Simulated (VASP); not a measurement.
## BeRhS3: single point with PBE

Crystal: BeRhS3.

```
CELL_PARAMETERS angstrom
4.22311 0.00000 0.00000
0.00000 4.22311 0.00000
0.00000 0.00000 4.22311
ATOMIC_POSITIONS crystal
Be 0.50000 0.50000 0.50000
Rh 0.00000 0.00000 0.00000
S 0.50000 0.00000 0.50000
S 0.00000 0.50000 0.50000
S 0.50000 0.50000 0.00000
```

```
Program                 : VASP 6.6.1
Task                    : single point
Functional              : PBE
Potentials or basis     : VASP PAW PBE potentials, release 64 (Be, Rh_pv, S)
Cutoff                  : 520 eV
k mesh                  : 10 × 10 × 10
Occupations             : gaussian, width 0.1 eV
Spin                    : no spin polarisation
Dipole correction       : no
k mesh for the DOS      : 15 × 15 × 15
Occupations for the DOS : tetrahedron
Further INCAR settings  : ALGO = Normal; EDIFF = 1e-06
```

* Valence electrons inside the program's atomic spheres: Be 1.11; Rh 13.38; S 3.63

Levels at points of the mesh, in eV from the Fermi level:
```tsv
k point	band 13	band 14	band 15	band 16	band 17	band 18	band 19	band 20	band 21
(0.00, 0.00, 0.00)	-1.59	-1.59	-1.25	-1.25	-1.25	-0.36	-0.36	-0.36	-0.08
```

It took 2.2 min on 1 thread of Intel(R) Xeon(R) Platinum 8488C (Sapphire Rapids), on a shared host, peak memory 0.31 GiB.

Caveat: the highest band is partly filled, so the run has too few bands.
